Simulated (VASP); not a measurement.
Wanted: the native input for a VASP 6.6.1 run.

```
Task                   : relaxation of cell and atoms
Functional             : PBE
Potentials or basis    : VASP PAW PBE potentials, release 64 (Se)
Cutoff                 : 600 eV
k mesh                 : 7 × 7 × 6
Occupations            : fermi-dirac, width 0.05 eV
Spin                   : no spin polarisation
Target pressure        : 20 GPa
Dipole correction      : no
Further INCAR settings : ALGO = Normal; EDIFF = 1e-06; IBRION = 2; EDIFFG = -0.01; NSW = 60; ISIF = 3
```

The structure of Se lies in POSCAR:

```
Se
1.0
    4.3662000000      0.0000000000      0.0000000000
   -2.1831000000      3.7812401180      0.0000000000
    0.0000000000      0.0000000000      4.9536000000
Se
3
Direct
    0.7746000000      0.7746000000      0.0000000000
    0.0000000000      0.2254000000      0.6666666667
    0.2254000000      0.0000000000      0.3333333333
```

These files were run (other wordings do the same):

INCAR

```
SYSTEM = Se
PREC = Accurate
ENCUT = 600
EDIFF = 1E-6
ISMEAR = -1
SIGMA = 0.05
LREAL = .False.
LASPH = .True.
NELM = 80
ALGO = Normal
ISIF = 3
LWAVE = .False.
LCHARG = .False.
GGA = PE
IBRION = 2
NSW = 60
EDIFFG = -0.01
PSTRESS = 200.0
```

KPOINTS

```
Automatic mesh
0
Gamma
  7 7 6
  0 0 0
```

Potentials or basis: VASP PAW PBE potentials, release 64 (Se).

The run is started by

```sh
$ cat potpaw_PBE.64/Se/POTCAR > POTCAR
$ mpirun -np 1 vasp_std > vasp.out
```

Results of the run:

```yaml
Relaxed_volume: 18.87 Å³/atom
Relaxed_cell: a = 3.566 Å, b = 3.566 Å, c = 5.139 Å, α = 90.00°, β = 90.00°, γ = 120.00°
Space_group_after_relaxing_to_0.1_Å: P3_121 (No. 152)
Energy_change_on_relaxing_the_run_minimises_the_enthalpy: +324.0 meV/atom
Ionic_steps: 16
Pressure_after_relaxing: 20.0 GPa
Band_gap_on_the_k_mesh: 0.29 eV (least direct gap 0.50 eV)
```

Caveat: the cell is relaxed towards a set pressure, so the run minimises the enthalpy, not the energy; the volume moved by over 15 % at a fixed basis, so the end points are rough.

Wall time 3.7 min on 1 thread of AMD EPYC 9R45 96-Core Processor (Zen 5), with other jobs on the host, peak memory 0.22 GiB.
